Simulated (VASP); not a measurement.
# AlRu2Br2 (I4/mmm) in VASP: single point with PBE

Aim: the single point of AlRu2Br2 with PBE.

All numbers are computed with VASP 6.6.1; they aren't measurements. Logs are shortened: lines on timing, memory, paths and dates and some standing lists are left out, and cuts for length are marked.

**1. The cell of the first run**

It takes space group I4/mmm (No. 139, tetragonal). Conventional cell: a = 4.453 Å, b = 4.453 Å, c = 10.350 Å, α = 90.00°, β = 90.00°, γ = 90.00°. Ru (site symmetry -4m2) has 4 Br at 2.49 Å and 4 Ru at 3.15 Å and 4 Al at 3.41 Å within 3.5 Å. Br (site symmetry 4mm) has 4 Ru at 2.49 Å and 1 Br at 2.95 Å within 3.3 Å. Within 4.5 Å of Al (site symmetry 4/mmm) lie 8 Ru at 3.41 Å and 10 Br at 3.48 to 3.70 Å and 4 Al at 4.45 Å.

**2. Single point, PBE**

INCAR reads:

```
SYSTEM = AlRu2Br2
PREC = Accurate
ENCUT = 500
EDIFF = 1E-6
ISMEAR = 0
SIGMA = 0.0106
LREAL = .False.
LASPH = .True.
NELM = 120
ALGO = Normal
ISIF = 2
LWAVE = .False.
LCHARG = .False.
GGA = PE
NBANDS = 30
GGA_COMPAT = .False.
```

KPOINTS reads:

```
Automatic mesh
0
Gamma
  6 6 6
  0 0 0
```

POSCAR reads:

```
AlRu2Br2
1.0
    0.0000000000      4.4532890000      0.0000002151
    4.4532890000      0.0000000000      0.0000002151
    2.2266447500      2.2266447500     -5.1750417849
Ru Br Al
2 2 1
Direct
    0.7500000000      0.2500000000      0.5000000000
    0.2500000000      0.7500000000      0.5000000000
    0.3575103661      0.3575103661      0.2849792679
    0.6424896339      0.6424896339      0.7150207321
    0.0000000000      0.0000000000      0.0000000000
```

Potentials or basis: VASP PAW PBE potentials, release 64 (Ru_pv, Br, Al).

Command:

```
$ cat potpaw_PBE.64/Ru_pv/POTCAR potpaw_PBE.64/Br/POTCAR potpaw_PBE.64/Al/POTCAR > POTCAR
$ mpirun -np 1 vasp_std > vasp.out
```

OUTCAR:

```text
SYSTEM = AlRu2Br2
   PREC = Accurate
   ENCUT = 500
   EDIFF = 1E-6
   ISMEAR = 0
   LREAL = .False.
   LASPH = .True.
   NELM = 120
   ISIF = 2
   GGA = PE

 ion  position               nearest neighbor table
   1  0.750  0.250  0.500-   3 2.49   4 2.49   3 2.49   4 2.49   2 3.15   2 3.15   2 3.15   2 3.15

   2  0.250  0.750  0.500-   3 2.49   4 2.49   3 2.49   4 2.49   1 3.15   1 3.15   1 3.15   1 3.15

   3  0.358  0.358  0.285-   1 2.49   2 2.49   2 2.49   1 2.49
   4  0.642  0.642  0.715-   1 2.49   2 2.49   2 2.49   1 2.49
   5  0.000  0.000  0.000-

  LATTYP: Found a body centered tetragonal cell.
 ALAT       =     4.4532890000
 C/A-ratio  =     2.3241437957

  Lattice vectors:

 A1 = (  -2.2266447500,   2.2266442500,   5.1750420000)
 A2 = (   2.2266442500,  -2.2266447500,   5.1750420000)
 A3 = (   2.2266447500,   2.2266447500,  -5.1750417849)

Analysis of symmetry for initial positions (statically):
=====================================================================
 Subroutine PRICEL returns:
 Original cell was already a primitive cell.

 Routine SETGRP: Setting up the symmetry group for a
 body centered tetragonal supercell.

 Subroutine GETGRP returns: Found 16 space group operations
 (whereof 16 operations were pure point group operations)
 out of a pool of 16 trial point group operations.

The static configuration has the point symmetry D_4h.

Analysis of symmetry for dynamics (positions and initial velocities):
=====================================================================
 Subroutine PRICEL returns:
 Original cell was already a primitive cell.

 Routine SETGRP: Setting up the symmetry group for a
 body centered tetragonal supercell.

 Subroutine GETGRP returns: Found 16 space group operations
 (whereof 16 operations were pure point group operations)
 out of a pool of 16 trial point group operations.

The dynamic configuration has the point symmetry D_4h.

 Subroutine INISYM returns: Found 16 space group operations
 (whereof 16 operations are pure point group operations),
 and found     1 'primitive' translations

----------------------------------------------------------------------------------------

                                     Primitive cell

  volume of cell :     102.6303

  direct lattice vectors                    reciprocal lattice vectors
     0.000000000  4.453289000  0.000000215    -0.000000005  0.224553129  0.096617584
     4.453289000  0.000000000  0.000000215     0.224553129 -0.000000005  0.096617584
     2.226644750  2.226644750 -5.175041785     0.000000009  0.000000009 -0.193235147

  length of vectors
     4.453289000  4.453289000  6.057800852     0.244456674  0.244456674  0.193235147

  position of ions in fractional coordinates (direct lattice)
     0.750000000  0.250000000  0.500000000
     0.250000000  0.750000000  0.500000000
     0.357510366  0.357510366  0.284979268
     0.642489634  0.642489634  0.715020732
     0.000000000  0.000000000  0.000000000

  ion indices of the primitive-cell ions
   primitive index   ion index
                 1           1
                 2           2
                 3           3
                 4           4
                 5           5

----------------------------------------------------------------------------------------

 KPOINTS: Automatic mesh

Automatic generation of k-mesh.
 Grid dimensions read from file:
 generate k-points for:    6    6    6

 Generating k-lattice:

  Cartesian coordinates                     Fractional coordinates (reciprocal lattice)
    -0.000000001  0.037425521  0.016102931     0.166666667 -0.000000000  0.000000000
     0.037425521 -0.000000001  0.016102931    -0.000000000  0.166666667  0.000000000
     0.000000002  0.000000002 -0.032205858     0.000000000  0.000000000  0.166666667

  Length of vectors
     0.040742779  0.040742779  0.032205858

  Shift w.r.t. Gamma in fractional coordinates (k-lattice)
     0.000000000  0.000000000  0.000000000

 Subroutine IBZKPT returns following result:
 ===========================================

 Found     30 irreducible k-points:

 Following reciprocal coordinates:
            Coordinates               Weight
  0.000000  0.000000  0.000000      1.000000
  0.166667  0.000000 -0.000000      8.000000
  0.333333  0.000000 -0.000000      8.000000
  0.500000  0.000000  0.000000      4.000000
  0.166667  0.166667 -0.000000      8.000000
  0.333333  0.166667  0.000000     16.000000
[... 16 lines left out ...]
 -0.333333 -0.333333  0.166667      4.000000
 -0.166667 -0.333333  0.166667     16.000000
 [... further k-points ...]
   k-points           NKPTS =     30   k-points in BZ     NKDIM =     30   number of bands    NBANDS=     30
   number of dos      NEDOS =    301   number of ions     NIONS =      5
   total plane-waves  NPLWV =  49152
   dimension x,y,z NGX =    32 NGY =   32 NGZ =   48
   dimension x,y,z NGXF=    64 NGYF=   64 NGZF=   96
   ions per type =               2   2   1
   NGX,Y,Z   is equivalent  to a cutoff of  11.95, 11.95, 13.17 a.u.
   NGXF,Y,Z  is equivalent  to a cutoff of  23.89, 23.89, 26.35 a.u.
 SYSTEM =  AlRu2Br2
   PREC   = accura    normal or accurate (medium, high low for compatibility)
   ISTART =      0    job   : 0-new  1-cont  2-samecut
   ICHARG =      2    charge: 1-file 2-atom 10-const
   ISPIN  =      1    spin polarized calculation?
   LNONCOLLINEAR =      F non collinear calculations
   LSORBIT =      F    spin-orbit coupling
   LASPH  =      T    aspherical Exc in radial PAW
   ENCUT  =  500.0 eV  36.75 Ry    6.06 a.u.   8.12  8.12 11.04*2*pi/ulx,y,z
   NELM   =    120;   NELMIN=  2; NELMDL= -5     # of ELM steps
   EDIFF  = 0.1E-05   stopping-criterion for ELM
   LREAL  =      F    real-space projection
   EDIFFG = 0.1E-04   stopping-criterion for IOM
   NSW    =      0    number of steps for IOM
   IBRION =     -1    ionic relax: 0-MD 1-quasi-New 2-CG
   NFREE  =      0    steps in history (QN), initial steepest desc. (CG)
   ISIF   =      2    stress and relaxation
   ISYM   =      2    0-nonsym 1-usesym 2-fastsym
   POTIM  = 0.5000    time-step for ionic-motion
   TEBEG  =    0.0;   TEEND  =   0.0 temperature during run
   PSTRESS=    0.0 pullay stress
   NELECT =      45.0000    total number of electrons
   NUPDOWN=      -1.0000    fix difference up-down
   EMIN   =  10.00;   EMAX   =-10.00  energy-range for DOS
   EFERMI =   0.00;   METHOD = LEGACY
   ISMEAR =     0;   SIGMA  =   0.01  broadening in eV -4-tet -1-fermi 0-gaus
   EFERMI_NEDOS =   21; number of points for ismear=-14 and -15
   IALGO  =     38    algorithm
   IMIX   =      4    mixing-type and parameters
     AMIX     =   0.40;   BMIX     =  1.00
     AMIX_MAG =   1.60;   BMIX_MAG =  1.00
  volume/ion in A,a.u.               =      20.53       138.52
  Fermi-wavevector in a.u.,A,eV,Ry     =   1.243714  2.350278 21.045819  1.546824
  Thomas-Fermi vector in A             =   2.378012
   LORBIT       =      0    0 simple, 1 ext, 2 COOP (PROOUT), +10 PAW based schemes
   GGA     = PE    functional components
   LHFCALC =     F    Hartree Fock is set to
   AEXX    =    0.0000 exact exchange contribution
   IVDW    =     0    specifies the selected vdW correction
   LEPSILON=     F    determine dielectric tensor
   LRPA    =     F    only Hartree local field effects (RPA)
 non-spin polarized calculation
 Gauss-broadening in eV      SIGMA  =   0.01
  energy-cutoff  :      500.00
  volume of cell :      102.63
 maximum number of plane-waves:      2650
   NGX = 17   NGY = 17   NGZ = 23

 number of electron      45.0000014 magnetization

 Free energy of the ion-electron system (eV)
  ---------------------------------------------------
  ext. energy  EPLUGINS =         0.00000000
  ---------------------------------------------------
  free energy    TOTEN  =       -20.65614113 eV

  energy without entropy =      -20.65584832  energy(sigma->0) =      -20.65599473

 E-fermi :   6.9729     XC(G=0): -10.5427

 val. band max:        6.9574901372   @ k =  -0.3333   0.3333   0.0000
 cond. band min:       6.9834155344   @ k =   0.5000   0.1667   0.0000
 fundamental gap:      0.0259253972
 Fermi energy:         6.9729097232

 k-point     1 :       0.0000    0.0000    0.0000
  band No.  band energies     occupation
      1     -35.7847      2.00000
      2     -35.7847      2.00000
      3     -35.6762      2.00000
      4     -35.6762      2.00000
      5     -35.3169      2.00000
      6     -35.2893      2.00000
[... 22 lines left out ...]
     29       9.9179      0.00000
     30      11.0515      0.00000

 k-point     2 :       0.1667    0.0000   -0.0000
  band No.  band energies     occupation
      1     -35.7785      2.00000
      2     -35.7774      2.00000
      3     -35.6846      2.00000
      4     -35.6835      2.00000
      5     -35.3150      2.00000
      6     -35.2911      2.00000
[... 22 lines left out ...]
     29      10.9952      0.00000
     30      11.5779      0.00000

 k-point     3 :       0.3333    0.0000   -0.0000
  band No.  band energies     occupation
      1     -35.7609      2.00000
      2     -35.7576      2.00000
      3     -35.7067      2.00000
      4     -35.7034      2.00000
      5     -35.3098      2.00000
      6     -35.2960      2.00000
[... 22 lines left out ...]
     29      11.0005      0.00000
     30      12.6265      0.00000

 k-point     4 :       0.5000    0.0000    0.0000
  band No.  band energies     occupation
      1     -35.7349      2.00000
      2     -35.7349      2.00000
      3     -35.7306      2.00000
      4     -35.7306      2.00000
      5     -35.3028      2.00000
      6     -35.3028      2.00000
[... 22 lines left out ...]
     29       9.9586      0.00000
     30      12.8223      0.00000

 k-point     5 :       0.1667    0.1667   -0.0000
  band No.  band energies     occupation
      1     -35.7898      2.00000
      2     -35.7546      2.00000
      3     -35.7087      2.00000
      4     -35.6731      2.00000
      5     -35.3133      2.00000
      6     -35.2926      2.00000
[... 22 lines left out ...]
     29      11.3416      0.00000
     30      11.7848      0.00000
[... 526 lines left out ...]
     29      12.7192      0.00000
     30      12.9645      0.00000

 k-point    22 :      -0.1667    0.5000    0.1667
  band No.  band energies     occupation
      1     -35.7686      2.00000
      2     -35.7686      2.00000
      3     -35.6977      2.00000
      4     -35.6977      2.00000
      5     -35.3027      2.00000
      6     -35.3026      2.00000
[... 22 lines left out ...]
     29      10.8080      0.00000
     30      11.8942      0.00000

 k-point    23 :      -0.3333   -0.3333    0.1667
  band No.  band energies     occupation
      1     -35.8000      2.00000
      2     -35.7731      2.00000
      3     -35.6941      2.00000
      4     -35.6668      2.00000
      5     -35.3061      2.00000
      6     -35.2991      2.00000
[... 22 lines left out ...]
     29      12.1202      0.00000
     30      12.6849      0.00000

 k-point    24 :      -0.1667   -0.3333    0.1667
  band No.  band energies     occupation
      1     -35.7867      2.00000
      2     -35.7399      2.00000
      3     -35.7255      2.00000
      4     -35.6784      2.00000
      5     -35.3088      2.00000
      6     -35.2967      2.00000
[... 22 lines left out ...]
     29      11.4674      0.00000
     30      11.7552      0.00000

 [... further k-points ...]

------------------------ aborting loop because EDIFF is reached ----------------------------------------

  FORCE on cell =-STRESS in cart. coord.  units (eV):
  Direction    XX          YY          ZZ          XY          YZ          ZX
  --------------------------------------------------------------------------------------
  -------------------------------------------------------------------------------------
  Total       -0.3903986     -0.3903986      2.4516072      0.0000000     -0.0000001     -0.0000001
  in kB       -6.0945724     -6.0945724     38.2724125      0.0000000     -0.0000021     -0.0000021
  external PRESSURE =       8.6944226 kB  Pullay stress =       0.0000000 kB

 VOLUME and BASIS-vectors are now :
 -----------------------------------------------------------------------------
  energy-cutoff  :      500.00
  volume of cell :      102.63
      direct lattice vectors                 reciprocal lattice vectors
     0.000000000  4.453289000  0.000000215    -0.000000005  0.224553129  0.096617584
     4.453289000  0.000000000  0.000000215     0.224553129 -0.000000005  0.096617584
     2.226644750  2.226644750 -5.175041785     0.000000009  0.000000009 -0.193235147

 POSITION                                       TOTAL-FORCE (eV/Angst)
 -----------------------------------------------------------------------------------
      2.22664      4.45329     -2.58752         0.000000     -0.000000     -0.000000
      4.45329      2.22664     -2.58752         0.000000      0.000000      0.000000
      2.22664      2.22664     -1.47478        -0.000000     -0.000000      0.012624
      4.45329      4.45329     -3.70026         0.000000      0.000000     -0.012624
      0.00000      0.00000      0.00000        -0.000000      0.000000      0.000000
 -----------------------------------------------------------------------------------
    total drift:                                0.000000      0.000000     -0.000000

  FREE ENERGIE OF THE ION-ELECTRON SYSTEM (eV)
  ---------------------------------------------------
  free  energy   TOTEN  =       -20.6561411324 eV

  energy  without entropy=      -20.6558483219  energy(sigma->0) =      -20.65599473
```

Wall time 62 s (1 thread of Intel Xeon 8481C, shared host); peak memory 0.26 GiB.

Results:

| Property | Result |
| --- | --- |
| Free energy | -20.6561 eV |
| Pressure | 0.9 GPa |
| Largest force | 0.013 eV/Å |
| Band gap on the k mesh | zero (an odd number of electrons rules out a gap without spin polarisation) |

Forces on the atoms (eV/Å):
```
Ru   0.000  0.000  0.000
Ru   0.000  0.000  0.000
Br   0.000  0.000  0.013
Br   0.000  0.000 -0.013
Al   0.000  0.000  0.000
```

Levels at points of the mesh, in eV from the Fermi level:
```
           k point  band 20  band 21  band 22  band 23  band 24  band 25
(0.00, 0.00, 0.00)    -0.65    -0.57     0.12     0.46     0.46     0.69
(0.50, 0.00, 0.00)    -1.37    -0.66     0.04     0.24     0.33     0.55
(0.50, 0.50, 0.00)    -1.21    -1.18    -0.82    -0.79    -0.21    -0.16
(0.00, 0.00, 0.50)    -0.94    -0.94     0.12     0.16     0.72     0.72
```

The gap in the log of VASP goes by the Fermi energy; the results here count the filled bands.